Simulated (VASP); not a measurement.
# TePt2 (P4/nmm) in VASP: single point with PBE

Aim: the single point of TePt2 with PBE.

Program: VASP 6.6.1. These are calculated values, not measurements. Logs are shortened: lines on timing, memory, paths and dates and some standing lists are left out, and cuts for length are marked.

### 1 The cell of the first run

It takes space group P4/nmm (No. 129, tetragonal). The conventional cell has a = 3.955 Å, b = 3.955 Å, c = 7.349 Å, α = 90.00°, β = 90.00°, γ = 90.00°. Within 3.7 Å of Te (site symmetry 4mm) lie 9 Pt at 2.78 to 3.24 Å and 4 Te at 3.56 Å. Pt (site symmetry -4m2) has 8 Pt at 2.80 to 2.81 Å and 4 Te at 3.24 Å within 3.7 Å. Pt (site symmetry 4mm) has 5 Te at 2.78 to 2.86 Å and 4 Pt at 2.81 Å within 3.7 Å.

The cell was generated, and may not be a known phase.

### 2 Single point, PBE

INCAR reads:

```
PREC = Accurate ; ENCUT = 500
EDIFF = 1E-6 ; ISMEAR = 0
SIGMA = 0.2 ; LREAL = F
LASPH = T ; NELM = 120
ALGO = Normal ; ISIF = 2
LWAVE = F ; LCHARG = F
GGA = PE ; NBANDS = 35
GGA_COMPAT = F
```

KPOINTS reads:

```
Automatic mesh
0
Gamma
  4 4 2
```

POSCAR reads:

```
TePt2
1.0
    3.9548345201      0.0000000000      0.0000000000
    0.0000000000      3.9548345201      0.0000000000
    0.0000000000      0.0000000000      7.3489000836
Te Pt
2 4
Direct
    0.5000000000      0.0000000000      0.6502835062
    0.0000000000      0.5000000000      0.3497164938
    0.0000000000      0.0000000000      0.0000000000
    0.5000000000      0.5000000000      0.0000000000
    0.5000000000      0.0000000000      0.2713360454
    0.0000000000      0.5000000000      0.7286639546
```

Potentials or basis: VASP PAW PBE potentials, release 64 (Te, Pt).

Command:

```
$ cat potpaw_PBE.64/Te/POTCAR potpaw_PBE.64/Pt/POTCAR > POTCAR
$ mpirun -np 1 vasp_std > vasp.out
```

OUTCAR:

```text
PREC = Accurate
   ENCUT = 500
   EDIFF = 1E-6
   ISMEAR = 0
   LREAL = F
   LASPH = T
   NELM = 120
   ISIF = 2
   GGA = PE

 ion  position               nearest neighbor table
   1  0.500  0.000  0.650-   5 2.78   6 2.86   6 2.86   6 2.86   6 2.86   3 3.24   3 3.24   4 3.24
                             4 3.24   2 3.56   2 3.56   2 3.56   2 3.56
   2  0.000  0.500  0.350-   6 2.78   5 2.86   5 2.86   5 2.86   5 2.86   3 3.24   4 3.24   4 3.24
                             3 3.24   1 3.56   1 3.56   1 3.56   1 3.56
   3  0.000  0.000  0.000-   4 2.80   4 2.80   4 2.80   4 2.80   6 2.81   6 2.81   5 2.81   5 2.81
                             1 3.24   2 3.24   2 3.24   1 3.24
   4  0.500  0.500  0.000-   3 2.80   3 2.80   3 2.80   3 2.80   5 2.81   6 2.81   6 2.81   5 2.81
                             2 3.24   1 3.24   2 3.24   1 3.24
   5  0.500  0.000  0.271-   1 2.78   3 2.81   4 2.81   4 2.81   3 2.81   2 2.86   2 2.86   2 2.86
                             2 2.86
   6  0.000  0.500  0.729-   2 2.78   3 2.81   4 2.81   3 2.81   4 2.81   1 2.86   1 2.86   1 2.86
                             1 2.86

  LATTYP: Found a simple tetragonal cell.
 ALAT       =     3.9548345201
 C/A-ratio  =     1.8582067205

  Lattice vectors:

 A1 = (   3.9548345201,   0.0000000000,   0.0000000000)
 A2 = (   0.0000000000,   3.9548345201,   0.0000000000)
 A3 = (   0.0000000000,   0.0000000000,   7.3489000836)

Analysis of symmetry for initial positions (statically):
=====================================================================
 Subroutine PRICEL returns:
 Original cell was already a primitive cell.

 Routine SETGRP: Setting up the symmetry group for a
 simple tetragonal supercell.

 Subroutine GETGRP returns: Found 16 space group operations
 (whereof  8 operations were pure point group operations)
 out of a pool of 16 trial point group operations.

The static configuration has the point symmetry D_2d.
 The point group associated with its full space group is D_4h.

Analysis of symmetry for dynamics (positions and initial velocities):
=====================================================================
 Subroutine PRICEL returns:
 Original cell was already a primitive cell.

 Routine SETGRP: Setting up the symmetry group for a
 simple tetragonal supercell.

 Subroutine GETGRP returns: Found 16 space group operations
 (whereof  8 operations were pure point group operations)
 out of a pool of 16 trial point group operations.

The dynamic configuration has the point symmetry D_2d.
 The point group associated with its full space group is D_4h.

 Subroutine INISYM returns: Found 16 space group operations
 (whereof  8 operations are pure point group operations),
 and found     1 'primitive' translations

[... 96 lines left out ...]
   ISYM   =      2    0-nonsym 1-usesym 2-fastsym
   POTIM  = 0.5000    time-step for ionic-motion
   TEBEG  =    0.0;   TEEND  =   0.0 temperature during run
   PSTRESS=    0.0 pullay stress
   NELECT =      52.0000    total number of electrons
   NUPDOWN=      -1.0000    fix difference up-down
   EMIN   =  10.00;   EMAX   =-10.00  energy-range for DOS
   EFERMI =   0.00;   METHOD = LEGACY
   ISMEAR =     0;   SIGMA  =   0.20  broadening in eV -4-tet -1-fermi 0-gaus
   EFERMI_NEDOS =   21; number of points for ismear=-14 and -15
   IALGO  =     38    algorithm
   IMIX   =      4    mixing-type and parameters
     AMIX     =   0.40;   BMIX     =  1.00
     AMIX_MAG =   1.60;   BMIX_MAG =  1.00
  volume/ion in A,a.u.               =      19.16       129.28
  Fermi-wavevector in a.u.,A,eV,Ry     =   1.256752  2.374917 21.489393  1.579426
  Thomas-Fermi vector in A             =   2.390445
   LORBIT       =      0    0 simple, 1 ext, 2 COOP (PROOUT), +10 PAW based schemes
   GGA     = PE    functional components
   LHFCALC =     F    Hartree Fock is set to
   AEXX    =    0.0000 exact exchange contribution
   IVDW    =     0    specifies the selected vdW correction
   LEPSILON=     F    determine dielectric tensor
   LRPA    =     F    only Hartree local field effects (RPA)
 non-spin polarized calculation
 Gauss-broadening in eV      SIGMA  =   0.20
  energy-cutoff  :      500.00
  volume of cell :      114.94
 maximum number of plane-waves:      2956
 NGX is ok and might be reduce to    30
   NGX = 15   NGY = 15   NGZ = 27

 number of electron      52.0000008 magnetization

 Free energy of the ion-electron system (eV)
  ---------------------------------------------------
  ext. energy  EPLUGINS =         0.00000000
  ---------------------------------------------------
  free energy    TOTEN  =       -30.65943158 eV

  energy without entropy =      -30.54971148  energy(sigma->0) =      -30.60457153

 E-fermi :  10.1598     XC(G=0): -11.9785

 val. band max:       10.1001623352   @ k =   0.2500   0.0000   0.5000
 cond. band min:      10.1610571787   @ k =   0.0000   0.0000   0.5000
 fundamental gap:      0.0608948435
 Fermi energy:        10.1598487688

 k-point     1 :       0.0000    0.0000    0.0000
  band No.  band energies     occupation
      1      -3.8371      2.00000
      2      -2.0953      2.00000
      3       2.4728      2.00000
      4       4.2914      2.00000
      5       4.4530      2.00000
      6       5.0151      2.00000
[... 445 lines left out ...]
     34      14.3109      0.00000
     35      15.2975      0.00000

------------------------ aborting loop because EDIFF is reached ----------------------------------------

  FORCE on cell =-STRESS in cart. coord.  units (eV):
  Direction    XX          YY          ZZ          XY          YZ          ZX
  --------------------------------------------------------------------------------------
  -------------------------------------------------------------------------------------
  Total        0.1517415      0.1517415      0.1024419      0.0000000      0.0000000      0.0000000
  in kB        2.1151242      2.1151242      1.4279376      0.0000000      0.0000000      0.0000000
  external PRESSURE =       1.8860620 kB  Pullay stress =       0.0000000 kB

 VOLUME and BASIS-vectors are now :
 -----------------------------------------------------------------------------
  energy-cutoff  :      500.00
  volume of cell :      114.94
      direct lattice vectors                 reciprocal lattice vectors
     3.954834520  0.000000000  0.000000000     0.252855080  0.000000000  0.000000000
     0.000000000  3.954834520  0.000000000     0.000000000  0.252855080  0.000000000
     0.000000000  0.000000000  7.348900084     0.000000000  0.000000000  0.136074785

 POSITION                                       TOTAL-FORCE (eV/Angst)
 -----------------------------------------------------------------------------------
      1.97742      0.00000      4.77887        -0.000000      0.000000      0.006081
      0.00000      1.97742      2.57003        -0.000000      0.000000     -0.006081
      0.00000      0.00000      0.00000        -0.000000     -0.000000      0.000000
      1.97742      1.97742      0.00000        -0.000000      0.000000      0.000000
      1.97742      0.00000      1.99402         0.000000      0.000000      0.005724
      0.00000      1.97742      5.35488        -0.000000      0.000000     -0.005724
 -----------------------------------------------------------------------------------
    total drift:                                0.000000      0.000000     -0.000000

  FREE ENERGIE OF THE ION-ELECTRON SYSTEM (eV)
  ---------------------------------------------------
  free  energy   TOTEN  =       -30.6594315795 eV

  energy  without entropy=      -30.5497114778  energy(sigma->0) =      -30.60457153
```

OSZICAR:

```text
N       E                     dE             d eps       ncg     rms          rms(c)
DAV:   1     0.286421222162E+03    0.28642E+03   -0.23546E+04   848   0.131E+03
DAV:   2    -0.187763576340E+02   -0.30520E+03   -0.29054E+03   978   0.271E+02
DAV:   3    -0.315120938400E+02   -0.12736E+02   -0.12435E+02   971   0.516E+01
DAV:   4    -0.316861887508E+02   -0.17409E+00   -0.17353E+00   957   0.640E+00
DAV:   5    -0.316892983234E+02   -0.31096E-02   -0.31093E-02   935   0.880E-01    0.266E+01
DAV:   6    -0.308588378914E+02    0.83046E+00   -0.22293E+00   903   0.100E+01    0.157E+01
DAV:   7    -0.308653062616E+02   -0.64684E-02   -0.15350E+00   866   0.998E+00    0.480E+00
DAV:   8    -0.306865768984E+02    0.17873E+00   -0.10267E+00   910   0.903E+00    0.335E+00
DAV:   9    -0.306642011854E+02    0.22376E-01   -0.87071E-02   934   0.218E+00    0.170E+00
DAV:  10    -0.306605334693E+02    0.36677E-02   -0.12898E-02   887   0.631E-01    0.490E-01
DAV:  11    -0.306594094149E+02    0.11241E-02   -0.24460E-03   929   0.383E-01    0.277E-01
DAV:  12    -0.306594308324E+02   -0.21417E-04   -0.25527E-04   901   0.843E-02    0.274E-02
DAV:  13    -0.306594315795E+02   -0.74710E-06   -0.59957E-06   918   0.139E-02
   1 F= -.30659432E+02 E0= -.30604572E+02  d E =-.109720E+00
```

It took 36 s on 1 thread of Intel Xeon (Emerald Rapids), shared host; peak memory 0.22 GiB.

What came out:

| Property | Result |
| --- | --- |
| Free energy | -30.6594 eV |
| Pressure | 0.2 GPa |
| Largest force | 0.006 eV/Å |
| Band gap on the k mesh | zero (bands 26 and 27 overlap by 0.88 eV) |

Forces on the atoms (eV/Å):
```
Te   0.000  0.000  0.006
Te   0.000  0.000 -0.006
Pt   0.000  0.000  0.000
Pt   0.000  0.000  0.000
Pt   0.000  0.000  0.006
Pt   0.000  0.000 -0.006
```

Levels at points of the mesh, in eV from the Fermi level:
```
           k point  band 24  band 25  band 26  band 27  band 28  band 29
(0.00, 0.00, 0.00)    -0.78    -0.47    -0.11     0.28     0.28     0.73
(0.50, 0.00, 0.00)    -1.54    -0.52    -0.52     1.48     1.48     2.22
(0.50, 0.50, 0.00)    -1.39    -0.88    -0.88    -0.82    -0.82     0.19
(0.00, 0.00, 0.50)    -0.68    -0.48     0.00     0.26     0.26     0.73
(0.50, 0.00, 0.50)    -1.36    -0.57    -0.57     1.08     1.08     1.66
(0.50, 0.50, 0.50)    -1.57    -0.82    -0.82     0.33     0.33     1.47
```

Caveat: the k points lie up to 0.43 Å⁻¹ apart, too coarse for converged energies and pressures of a metal; spin-orbit coupling is left out, which moves the levels of the heavy elements.

The gap in the log of VASP goes by the Fermi energy; the results here count the filled bands.